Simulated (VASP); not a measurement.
# ZnSiP2 (I-42d) in VASP: settings compared

ZnSiP2 is run at these levels: PBE, r2SCAN; tasks: single point.

All numbers are computed with VASP 6.6.1; they aren't measurements. Logs are shortened: lines on timing, memory, paths and dates and some standing lists are left out, and cuts for length are marked.

## 1. The cell of the first run

The structure is tetragonal, space group I-42d (No. 122). Conventional cell: a = 5.419 Å, b = 5.419 Å, c = 10.539 Å, α = 90.00°, β = 90.00°, γ = 90.00°. Within 3.1 Å of Zn (site symmetry -4) lie 4 P at 2.38 Å. Within 3.0 Å of P (site symmetry 2) lie 2 Si at 2.27 Å and 2 Zn at 2.38 Å. Si (site symmetry -4) has 4 P at 2.27 Å within 3.0 Å.

## 2. Single point, PBE

The input, INCAR:

```
  ALGO = Normal
  EDIFF = 1E-6
  ENCUT = 500
  GGA = PE
  GGA_COMPAT = F
  ISIF = 2
  ISMEAR = -1
  LASPH = T
  LCHARG = T
  LELF = T
  LREAL = F
  LVHAR = T
  LWAVE = F
  NBANDS = 36
  NELM = 120
  PREC = Accurate
  SIGMA = 0.02
```

The input, KPOINTS:

```
k-points
0
Gamma
  6 6 6
```

The input, POSCAR:

```
ZnSiP2
1.0
   -2.7092502204      2.7092502204      5.2696904153
    2.7092502204     -2.7092502204      5.2696904153
    2.7092502204      2.7092502204     -5.2696904153
Zn P Si
2 4 2
Direct
    0.0000000000      0.0000000000      0.0000000000
    0.7500000000      0.2500000000      0.5000000000
    0.3750000000      0.3923061853      0.5173061853
    0.1423061853      0.6250000000      0.0173061853
    0.8750000000      0.8576938147      0.4826938147
    0.6076938147      0.1250000000     -0.0173061853
    0.5000000000      0.5000000000      0.0000000000
    0.2500000000      0.7500000000      0.5000000000
```

Potentials or basis: VASP PAW PBE potentials, release 64 (Zn, P, Si).

Started as:

```bash
cat potpaw_PBE.64/Zn/POTCAR potpaw_PBE.64/P/POTCAR potpaw_PBE.64/Si/POTCAR > POTCAR
mpirun -np 1 vasp_std > vasp.out
```

OUTCAR:

```text
EDIFF = 1E-6
   ENCUT = 500
   GGA = PE
   ISIF = 2
   ISMEAR = -1
   LASPH = T
   LREAL = F
   NELM = 120
   PREC = Accurate

 ion  position               nearest neighbor table
   1  0.000  0.000  0.000-   3 2.38   4 2.38   6 2.38   5 2.38
   2  0.750  0.250  0.500-   4 2.38   3 2.38   5 2.38   6 2.38
   3  0.375  0.392  0.517-   8 2.27   7 2.27   2 2.38   1 2.38
   4  0.142  0.625  0.017-   7 2.27   8 2.27   1 2.38   2 2.38
   5  0.875  0.858  0.483-   7 2.27   8 2.27   1 2.38   2 2.38
   6  0.608  0.125  0.983-   7 2.27   8 2.27   2 2.38   1 2.38
   7  0.500  0.500  0.000-   4 2.27   5 2.27   6 2.27   3 2.27
   8  0.250  0.750  0.500-   3 2.27   5 2.27   6 2.27   4 2.27

  LATTYP: Found a body centered tetragonal cell.
 ALAT       =     5.4185004408
 C/A-ratio  =     1.9450733548

  Lattice vectors:

 A1 = (  -2.7092502204,   2.7092502204,   5.2696904153)
 A2 = (   2.7092502204,  -2.7092502204,   5.2696904153)
 A3 = (   2.7092502204,   2.7092502204,  -5.2696904153)

Analysis of symmetry for initial positions (statically):
=====================================================================
 Subroutine PRICEL returns:
 Original cell was already a primitive cell.

 Routine SETGRP: Setting up the symmetry group for a
 body centered tetragonal supercell.

 Subroutine GETGRP returns: Found  8 space group operations
 (whereof  4 operations were pure point group operations)
 out of a pool of 16 trial point group operations.

The static configuration has the point symmetry S_4 .
 The point group associated with its full space group is D_2d.

Analysis of symmetry for dynamics (positions and initial velocities):
=====================================================================
 Subroutine PRICEL returns:
 Original cell was already a primitive cell.

 Routine SETGRP: Setting up the symmetry group for a
 body centered tetragonal supercell.

 Subroutine GETGRP returns: Found  8 space group operations
 (whereof  4 operations were pure point group operations)
 out of a pool of 16 trial point group operations.

The dynamic configuration has the point symmetry S_4 .
 The point group associated with its full space group is D_2d.

 Subroutine INISYM returns: Found  8 space group operations
 (whereof  4 operations are pure point group operations),
 and found     1 'primitive' translations

----------------------------------------------------------------------------------------

                                     Primitive cell

  volume of cell :     154.7189

  direct lattice vectors                    reciprocal lattice vectors
    -2.709250220  2.709250220  5.269690415     0.000000000  0.184552906  0.094882234
     2.709250220 -2.709250220  5.269690415     0.184552906  0.000000000  0.094882234
     2.709250220  2.709250220 -5.269690415     0.184552906  0.184552906  0.000000000

  length of vectors
     6.515344242  6.515344242  6.515344242     0.207514851  0.207514851  0.260997222

  position of ions in fractional coordinates (direct lattice)
     0.000000000  0.000000000  0.000000000
     0.750000000  0.250000000  0.500000000
     0.375000000  0.392306185  0.517306185
     0.142306185  0.625000000  0.017306185
     0.875000000  0.857693815  0.482693815
     0.607693815  0.125000000  0.982693815
     0.500000000  0.500000000  0.000000000
     0.250000000  0.750000000  0.500000000

  ion indices of the primitive-cell ions
   primitive index   ion index
                 1           1
                 2           2
                 3           3
                 4           4
                 5           5
                 6           6
                 7           7
                 8           8

----------------------------------------------------------------------------------------

 KPOINTS: k-points

Automatic generation of k-mesh.
 Grid dimensions read from file:
 generate k-points for:    6    6    6

 Generating k-lattice:

  Cartesian coordinates                     Fractional coordinates (reciprocal lattice)
     0.000000000  0.030758818  0.015813706     0.166666667  0.000000000  0.000000000
     0.030758818  0.000000000  0.015813706     0.000000000  0.166666667  0.000000000
     0.030758818  0.030758818  0.000000000     0.000000000  0.000000000  0.166666667

  Length of vectors
     0.034585808  0.034585808  0.043499537

  Shift w.r.t. Gamma in fractional coordinates (k-lattice)
     0.000000000  0.000000000  0.000000000

 Subroutine IBZKPT returns following result:
 ===========================================

 Found     30 irreducible k-points:

 Following reciprocal coordinates:
            Coordinates               Weight
  0.000000  0.000000  0.000000      1.000000
  0.166667  0.000000  0.000000      8.000000
  0.333333  0.000000  0.000000      8.000000
  0.500000  0.000000  0.000000      4.000000
  0.166667  0.166667  0.000000      8.000000
  0.333333  0.166667  0.000000     16.000000
[... 16 lines left out ...]
 -0.333333 -0.333333  0.166667      8.000000
 -0.166667 -0.333333  0.166667      8.000000
 [... further k-points ...]
   k-points           NKPTS =     30   k-points in BZ     NKDIM =     30   number of bands    NBANDS=     36
   number of dos      NEDOS =    301   number of ions     NIONS =      8
   total plane-waves  NPLWV = 110592
   dimension x,y,z NGX =    48 NGY =   48 NGZ =   48
   dimension x,y,z NGXF=    96 NGYF=   96 NGZF=   96
   ions per type =               2   4   2
   NGX,Y,Z   is equivalent  to a cutoff of  12.25, 12.25, 12.25 a.u.
   NGXF,Y,Z  is equivalent  to a cutoff of  24.50, 24.50, 24.50 a.u.
 SYSTEM =  unknown system
   PREC   = accura    normal or accurate (medium, high low for compatibility)
   ISTART =      0    job   : 0-new  1-cont  2-samecut
   ICHARG =      2    charge: 1-file 2-atom 10-const
   ISPIN  =      1    spin polarized calculation?
   LNONCOLLINEAR =      F non collinear calculations
   LSORBIT =      F    spin-orbit coupling
   LASPH  =      T    aspherical Exc in radial PAW
   ENCUT  =  500.0 eV  36.75 Ry    6.06 a.u.  11.88 11.88 11.88*2*pi/ulx,y,z
   NELM   =    120;   NELMIN=  2; NELMDL= -5     # of ELM steps
   EDIFF  = 0.1E-05   stopping-criterion for ELM
   LREAL  =      F    real-space projection
   EDIFFG = 0.1E-04   stopping-criterion for IOM
   NSW    =      0    number of steps for IOM
   IBRION =     -1    ionic relax: 0-MD 1-quasi-New 2-CG
   NFREE  =      0    steps in history (QN), initial steepest desc. (CG)
   ISIF   =      2    stress and relaxation
   ISYM   =      2    0-nonsym 1-usesym 2-fastsym
   POTIM  = 0.5000    time-step for ionic-motion
   TEBEG  =    0.0;   TEEND  =   0.0 temperature during run
   PSTRESS=    0.0 pullay stress
   NELECT =      52.0000    total number of electrons
   NUPDOWN=      -1.0000    fix difference up-down
   EMIN   =  10.00;   EMAX   =-10.00  energy-range for DOS
   EFERMI =   0.00;   METHOD = LEGACY
   ISMEAR =    -1;   SIGMA  =   0.02  broadening in eV -4-tet -1-fermi 0-gaus
   EFERMI_NEDOS =   21; number of points for ismear=-14 and -15
   IALGO  =     38    algorithm
   IMIX   =      4    mixing-type and parameters
     AMIX     =   0.40;   BMIX     =  1.00
     AMIX_MAG =   1.60;   BMIX_MAG =  1.00
  volume/ion in A,a.u.               =      19.34       130.51
  Fermi-wavevector in a.u.,A,eV,Ry     =   1.138225  2.150934 17.627116  1.295556
  Thomas-Fermi vector in A             =   2.274930
   LORBIT       =      0    0 simple, 1 ext, 2 COOP (PROOUT), +10 PAW based schemes
   GGA     = PE    functional components
   LHFCALC =     F    Hartree Fock is set to
   AEXX    =    0.0000 exact exchange contribution
   IVDW    =     0    specifies the selected vdW correction
   LEPSILON=     F    determine dielectric tensor
   LRPA    =     F    only Hartree local field effects (RPA)
 non-spin polarized calculation
  energy-cutoff  :      500.00
  volume of cell :      154.72
 maximum number of plane-waves:      3946
   NGX = 23   NGY = 23   NGZ = 23

 number of electron      51.9999998 magnetization

 Free energy of the ion-electron system (eV)
  ---------------------------------------------------
  ext. energy  EPLUGINS =         0.00000000
  ---------------------------------------------------
  free energy    TOTEN  =       -37.20488411 eV

  energy without entropy =      -37.20488411  energy(sigma->0) =      -37.20488411

 E-fermi :   4.8173     XC(G=0):  -9.7043

 val. band max:        4.4155056740   @ k =   0.0000   0.0000   0.0000
 cond. band min:       5.7749865795   @ k =   0.0000   0.0000   0.0000
 fundamental gap:      1.3594809056
 Fermi energy:         4.8172984480

 k-point     1 :       0.0000    0.0000    0.0000
  band No.  band energies     occupation
      1      -8.4750      2.00000
      2      -5.6163      2.00000
      3      -5.6117      2.00000
      4      -5.6117      2.00000
      5      -4.0872      2.00000
      6      -2.3098      2.00000
[... 28 lines left out ...]
     35       9.5479      0.00000
     36       9.9227      0.00000

 k-point     2 :       0.1667    0.0000    0.0000
  band No.  band energies     occupation
      1      -8.3528      2.00000
      2      -5.9098      2.00000
      3      -5.7069      2.00000
      4      -5.6588      2.00000
      5      -3.8138      2.00000
      6      -2.3851      2.00000
[... 28 lines left out ...]
     35       9.4740      0.00000
     36      10.2211      0.00000

 k-point     3 :       0.3333    0.0000    0.0000
  band No.  band energies     occupation
      1      -8.0172      2.00000
      2      -6.5023      2.00000
      3      -5.8629      2.00000
      4      -5.7603      2.00000
      5      -3.3943      2.00000
      6      -2.5667      2.00000
[... 28 lines left out ...]
     35       9.5867      0.00000
     36      10.2708      0.00000
[... 742 lines left out ...]
 k-point    23 :      -0.3333   -0.3333    0.1667
  band No.  band energies     occupation
      1      -7.8760      2.00000
      2      -6.7891      2.00000
      3      -5.8581      2.00000
      4      -5.8309      2.00000
      5      -3.0832      2.00000
      6      -2.6255      2.00000
[... 28 lines left out ...]
     35       9.4822      0.00000
     36      10.3079      0.00000

 k-point    24 :      -0.1667   -0.3333    0.1667
  band No.  band energies     occupation
      1      -8.1391      2.00000
      2      -6.4594      2.00000
      3      -5.8126      2.00000
      4      -5.6579      2.00000
      5      -3.3504      2.00000
      6      -2.5212      2.00000
[... 28 lines left out ...]
     35       9.1076      0.00000
     36       9.7412      0.00000

 [... further k-points ...]
[... 5 lines left out ...]
  --------------------------------------------------------------------------------------
  -------------------------------------------------------------------------------------
  Total        0.0089618      0.0089618     -0.0008194      0.0000000      0.0000000      0.0000000
  in kB        0.0928029      0.0928029     -0.0084857      0.0000000      0.0000000      0.0000000
  external PRESSURE =       0.0590400 kB  Pullay stress =       0.0000000 kB

 VOLUME and BASIS-vectors are now :
 -----------------------------------------------------------------------------
  energy-cutoff  :      500.00
  volume of cell :      154.72
      direct lattice vectors                 reciprocal lattice vectors
    -2.709250220  2.709250220  5.269690415     0.000000000  0.184552906  0.094882234
     2.709250220 -2.709250220  5.269690415     0.184552906  0.000000000  0.094882234
     2.709250220  2.709250220 -5.269690415     0.184552906  0.184552906  0.000000000

 POSITION                                       TOTAL-FORCE (eV/Angst)
 -----------------------------------------------------------------------------------
      0.00000      0.00000      0.00000         0.000000     -0.000000      0.000000
     -0.00000      2.70925      2.63485        -0.000000     -0.000000     -0.000000
      1.44840      1.35463      1.31742         0.029464      0.000000     -0.000000
      1.35463     -1.26085      3.95227         0.000000      0.029464     -0.000000
      1.26085      1.35463      6.58711        -0.029464     -0.000000      0.000000
      1.35463      3.97010     -1.31742        -0.000000     -0.029464      0.000000
      0.00000      0.00000      5.26969         0.000000     -0.000000     -0.000000
      2.70925     -0.00000      2.63485        -0.000000     -0.000000      0.000000
 -----------------------------------------------------------------------------------
    total drift:                                0.000001      0.000001     -0.000002

  FREE ENERGIE OF THE ION-ELECTRON SYSTEM (eV)
  ---------------------------------------------------
  free  energy   TOTEN  =       -37.2048841112 eV

  energy  without entropy=      -37.2048841112  energy(sigma->0) =      -37.20488411
```

Run time: 97 s. Hardware: 1 thread of Intel Xeon 6975P-C (Granite Rapids), shared host; peak memory 0.38 GiB.

What came out:

| Item | Value |
| --- | --- |
| Free energy | -37.2049 eV |
| Pressure | 0.0 GPa |
| Largest force | 0.029 eV/Å |
| Band gap on the k mesh | 1.36 eV |

Forces in eV/Å, atoms in the order of the input:
```
Zn   0.000  0.000  0.000
Zn   0.000  0.000  0.000
P    0.029  0.000  0.000
P    0.000  0.029  0.000
P   -0.029  0.000  0.000
P    0.000 -0.029  0.000
Si   0.000  0.000  0.000
Si   0.000  0.000  0.000
```

A k mesh can miss the band edges.

## 3. Single point, r2SCAN

This run uses another cell than the first one, of 18.92 Å³/atom.

The input, POSCAR:

```
ZnSiP2
1.0
   -2.6884956339      2.6884956339      5.2338435169
    2.6884956339     -2.6884956339      5.2338435169
    2.6884956339      2.6884956339     -5.2338435169
Zn P Si
2 4 2
Direct
    0.0000000000      0.0000000000      0.0000000000
    0.7500000000      0.2500000000      0.5000000000
    0.3750000000      0.3918255494      0.5168255494
    0.1418255494      0.6250000000      0.0168255494
    0.8750000000      0.8581744506      0.4831744506
    0.6081744506      0.1250000000     -0.0168255494
    0.5000000000      0.5000000000      0.0000000000
    0.2500000000      0.7500000000      0.5000000000
```

The input, INCAR.step1:

```
SYSTEM = ZnSiP2
PREC     = Accurate       ! precision mode
ENCUT    = 550            ! plane-wave cutoff, eV
ISMEAR   = -1             ! smearing method
SIGMA    = 0.02           ! smearing width, eV
LREAL    = .False.        ! projectors in reciprocal space
LASPH    = .True.         ! aspherical terms in the spheres
NELM     = 120            ! most SCF steps
NBANDS   = 36             ! bands
GGA      = PE             ! functional
ALGO     = Normal         ! electronic algorithm
EDIFF    = 1E-5           ! SCF threshold, eV
LWAVE    = .True.         ! write WAVECAR
LCHARG   = .False.        ! write CHGCAR
GGA_COMPAT= .False.
```

The input, INCAR.step2:

```
SYSTEM = ZnSiP2
PREC     = Accurate       ! precision mode
ENCUT    = 550            ! plane-wave cutoff, eV
EDIFF    = 1E-6           ! SCF threshold, eV
ISMEAR   = -1             ! smearing method
SIGMA    = 0.02           ! smearing width, eV
LREAL    = .False.        ! projectors in reciprocal space
LASPH    = .True.         ! aspherical terms in the spheres
NELM     = 120            ! most SCF steps
ALGO     = Normal         ! electronic algorithm
ISIF     = 2              ! what is computed and relaxed
LWAVE    = .False.        ! write WAVECAR
LCHARG   = .True.         ! write CHGCAR
METAGGA  = R2SCAN         ! meta-GGA
LMIXTAU  = .True.       
LELF     = .True.         ! ELF
LVHAR    = .True.       
NBANDS   = 36             ! bands
ISTART   = 1            
GGA_COMPAT= .False.
```

The input, KPOINTS:

```
Automatic mesh
0
Gamma
  6 6 6
  0 0 0
```

Potentials or basis: VASP PAW PBE potentials, release 64 (Zn, P, Si).

Started as:

```bash
cat potpaw_PBE.64/Zn/POTCAR potpaw_PBE.64/P/POTCAR potpaw_PBE.64/Si/POTCAR > POTCAR
cp INCAR.step1 INCAR
mpirun -np 1 vasp_std > vasp.out
cp INCAR.step2 INCAR
mpirun -np 1 vasp_std > vasp.out
```

Wall time 8.9 min (1 thread of Intel Xeon 6975P-C (Granite Rapids), shared host); peak memory 0.45 GiB.

It converged, with:

```
Free energy            : -74.5001 eV
Pressure               : -0.2 GPa
Largest force          : 0.039 eV/Å
Band gap on the k mesh : 1.57 eV
```

Forces on the atoms (eV/Å):
```
Zn   0.000  0.000  0.000
Zn   0.000  0.000  0.000
P    0.039  0.000  0.000
P    0.000  0.039  0.000
P   -0.039  0.000  0.000
P    0.000 -0.039  0.000
Si   0.000  0.000  0.000
Si   0.000  0.000  0.000
```

Levels at points of the mesh, in eV from the valence-band top:
```tsv
k point	band 22	band 23	band 24	band 25	band 26	band 27	band 28	band 29	band 30	band 31
(0.00, 0.00, 0.00)	-2.43	-2.43	-0.13	-0.13	0.00	1.57	2.19	3.18	3.62	3.62
(0.50, 0.00, 0.00)	-2.82	-2.23	-1.81	-1.50	-0.80	3.06	3.19	3.33	4.58	4.72
(0.50, 0.50, 0.00)	-1.91	-1.08	-1.08	-0.58	-0.58	2.37	2.37	3.51	3.51	4.23
(0.50, 0.50, 0.50)	-2.23	-1.95	-1.95	-1.17	-1.17	1.78	1.78	2.00	2.00	2.87
```

Caveat: the PAW data sets were made with another functional, which shifts forces and pressure a little. A k mesh can miss the band edges.

## 4. Single point, r2SCAN

This run uses another cell than the first one, of 18.92 Å³/atom.

POSCAR is that of step 3.

The input, INCAR.step1:

```
SYSTEM = ZnSiP2
PREC = Accurate ; ENCUT = 550
ISMEAR = 0 ; SIGMA = 0.01
LREAL = .False. ; LASPH = .True.
NELM = 120 ; NBANDS = 36
GGA = PE ; ALGO = Normal
EDIFF = 1E-5 ; LWAVE = .True.
LCHARG = .False. ; GGA_COMPAT = .False.
```

The input, INCAR.step2:

```
SYSTEM = ZnSiP2
PREC = Accurate ; ENCUT = 550
EDIFF = 1E-6 ; ISMEAR = 0
SIGMA = 0.01 ; LREAL = .False.
LASPH = .True. ; NELM = 120
ALGO = Normal ; ISIF = 2
LWAVE = .False. ; LCHARG = .False.
METAGGA = R2SCAN ; LMIXTAU = .True.
NBANDS = 36 ; ISTART = 1
GGA_COMPAT = .False.
```

The input, KPOINTS:

```
regular mesh
0
Gamma
  6 6 6
  0 0 0
```

Started as:

```bash
cat potpaw_PBE.64/Zn/POTCAR potpaw_PBE.64/P/POTCAR potpaw_PBE.64/Si/POTCAR > POTCAR
cp INCAR.step1 INCAR
mpirun -np 1 vasp_std > vasp.out
cp INCAR.step2 INCAR
mpirun -np 1 vasp_std > vasp.out
```

It took 9.3 min on 1 thread of Intel Xeon 6975P-C (Granite Rapids), shared host; peak memory 0.46 GiB.

The run converged. Its results:

| Quantity | Value |
| --- | --- |
| Free energy | -74.5001 eV |
| Pressure | -0.2 GPa |
| Largest force | 0.039 eV/Å |
| Band gap on the k mesh | 1.57 eV |

Forces in eV/Å, atoms in the order of the input:
```
Zn   0.000  0.000  0.000
Zn   0.000  0.000  0.000
P    0.039  0.000  0.000
P    0.000  0.039  0.000
P   -0.039  0.000  0.000
P    0.000 -0.039  0.000
Si   0.000  0.000  0.000
Si   0.000  0.000  0.000
```

Levels at points of the mesh, in eV from the valence-band top:
| k point | band 23 | band 24 | band 25 | band 26 | band 27 | band 28 | band 29 | band 30 |
| --- | --- | --- | --- | --- | --- | --- | --- | --- |
| (0.00, 0.00, 0.00) | -2.43 | -0.13 | -0.13 | 0.00 | 1.57 | 2.19 | 3.18 | 3.62 |
| (0.50, 0.00, 0.00) | -2.23 | -1.81 | -1.50 | -0.80 | 3.06 | 3.19 | 3.33 | 4.58 |
| (0.50, 0.50, 0.00) | -1.08 | -1.08 | -0.58 | -0.58 | 2.37 | 2.37 | 3.51 | 3.51 |
| (0.50, 0.50, 0.50) | -1.95 | -1.95 | -1.17 | -1.17 | 1.78 | 1.78 | 2.00 | 2.00 |

Caveat: the PAW data sets were made with another functional, which shifts forces and pressure a little. A k mesh can miss the band edges.

## 5. Summary

```tsv
level	cell	cutoff (eV)	smearing	gap on the mesh (eV)	pressure (GPa)	largest force (eV/Å)
PBE	a = 6.515 Å, angles 130.9, 130.9, 72.0°, 8 atoms	500	fermi-dirac 0.02 eV	1.36	0.0	0.03
r2SCAN	a = 6.469 Å, angles 130.9, 130.9, 72.0°, 8 atoms	550	fermi-dirac 0.02 eV	1.57	-0.2	0.04
r2SCAN	a = 6.469 Å, angles 130.9, 130.9, 72.0°, 8 atoms	550	gaussian 0.01 eV	1.57	-0.2	0.04
```

Alike in all rows: task single point; potentials or basis VASP PAW PBE potentials, release 64 (Zn, P, Si); no spin polarisation; k mesh 6 × 6 × 6.

Caveats: the PAW data sets were made with another functional, which shifts forces and pressure a little (at least some runs).

Total energies depend on the potentials used, so only differences within one code and one set of settings carry meaning.
